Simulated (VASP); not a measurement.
Input of a VASP 6.6.1 run:

Contents of INCAR:

```
ALGO = Normal
EDIFF = 1E-7
ENCUT = 520
GGA = PE
ISIF = 2
ISMEAR = 0
LASPH = True
LCHARG = False
LREAL = False
LWAVE = False
NBANDS = 47
NELM = 60
PREC = Accurate
SIGMA = 0.1
```

File KPOINTS:

```
k-points
0
Gamma
  4 4 2
```

Contents of POSCAR:

```
HfSi3O8
1.0
    5.2955039000      0.0000000000      0.0000000000
   -2.6269784000      4.6067575000      0.0000000000
   -0.1406790000     -0.1379891000      9.1036683000
Hf Si O
1 3 8
Direct
    0.3212830000      0.6575700000      0.9375090000
    0.6794290000      0.3441630000      0.4325790000
    0.6508550000      0.3195280000      0.0807730000
    0.3492880000      0.6797050000      0.5468550000
    0.6229510000      0.0097750000      0.0329720000
    0.5299660000      0.5116300000      0.5120500000
    0.0280950000      0.5105000000      0.4676250000
    0.9577980000      0.5819900000      0.0228480000
    0.3152290000      0.6860050000      0.7236960000
    0.6261160000      0.3435330000      0.2568660000
    0.5307900000      0.0111120000      0.4882500000
    0.3882000000      0.3444900000      0.9979780000
```

Potentials or basis: VASP PAW PBE potentials, release 64 (Hf_pv, Si, O).

Run with:

```console
$ cat potpaw_PBE.64/Hf_pv/POTCAR potpaw_PBE.64/Si/POTCAR potpaw_PBE.64/O/POTCAR > POTCAR
$ mpirun -np 1 vasp_std > vasp.out
```

Task: Estimate the band gap on the k mesh.

Result: 5.01 eV.

Task: What does it give for the largest force?

Result: 0.199 eV/Å.

Task: Estimate the pressure.

Result: -0.2 GPa.

Forces in eV/Å, atoms in the order of the input:
```
Hf  -0.005 -0.002  0.006
Si  -0.001 -0.003  0.003
Si  -0.011  0.004  0.034
Si   0.009  0.005 -0.029
O   -0.036 -0.159 -0.077
O   -0.007 -0.002 -0.002
O    0.000  0.001  0.008
O    0.161  0.052 -0.073
O    0.001 -0.014  0.199
O    0.009  0.003 -0.006
O    0.002 -0.002 -0.001
O   -0.123  0.118 -0.062
```

Caveat: spin-orbit coupling is left out, which moves the levels of the heavy elements. A k mesh can miss the band edges.

The PBE single point behind this (12 atoms in its input) took 6.8 min of wall time on one MPI rank of Intel Xeon Platinum 8259CL (Skylake/Cascade Lake). The host was shared, so the time is rough.
